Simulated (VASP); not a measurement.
The system is Rb.

```
Rb
1.0
    -2.80250    2.80250    2.80250
     2.80250   -2.80250    2.80250
     2.80250    2.80250   -2.80250
Rb
1
Direct
  0.00000 0.00000 0.00000
```

- Program: VASP 6.6.1
- Task: relaxation of cell and atoms
- Functional: r2SCAN
- Potentials or basis: VASP PAW PBE potentials, release 64 (Rb_sv)
- Cutoff: 600 eV
- k mesh: 12 × 12 × 12
- Occupations: fermi-dirac, width 0.05 eV
- Spin: no spin polarisation

At the start: pressure 0.2 GPa; volume 88.04 Å³/atom.

Problem. Where does the relaxation end?

Solution. Over 3 steps the energy falls by 4.7 meV/atom and the volume is 94.66 Å³/atom (+7.5 %); space group Im-3m (No. 229, to 0.1 Å) before and after.

Step by step:
| step | energy change (eV) | largest force (eV/Å) | pressure (GPa) | volume (Å³) |
| --- | --- | --- | --- | --- |
| 1 | 0.0000 | 0.0000 | 0.23 | 88.04 |
| 2 | -0.0020 | 0.0000 | 0.17 | 89.67 |
| 3 | -0.0047 | 0.0000 | 0.01 | 94.66 |

Final structure:
```yaml
crystal:
  lattice:
    - [-2.87101, 2.87101, 2.87101]
    - [2.87101, -2.87101, 2.87101]
    - [2.87101, 2.87101, -2.87101]
  atoms:
    - { symbol: Rb, position: [0.00000, 0.00000, 0.00000] }
```

Caveat: the PAW data sets were made with another functional, which shifts forces and pressure a little.

The r2SCAN cell relaxation behind this took 5.5 min (wall time) on one MPI rank of Intel Xeon Platinum 8488C (Sapphire Rapids). Command: `mpirun -np 1 vasp_std > vasp.out`. The host was shared with other jobs.
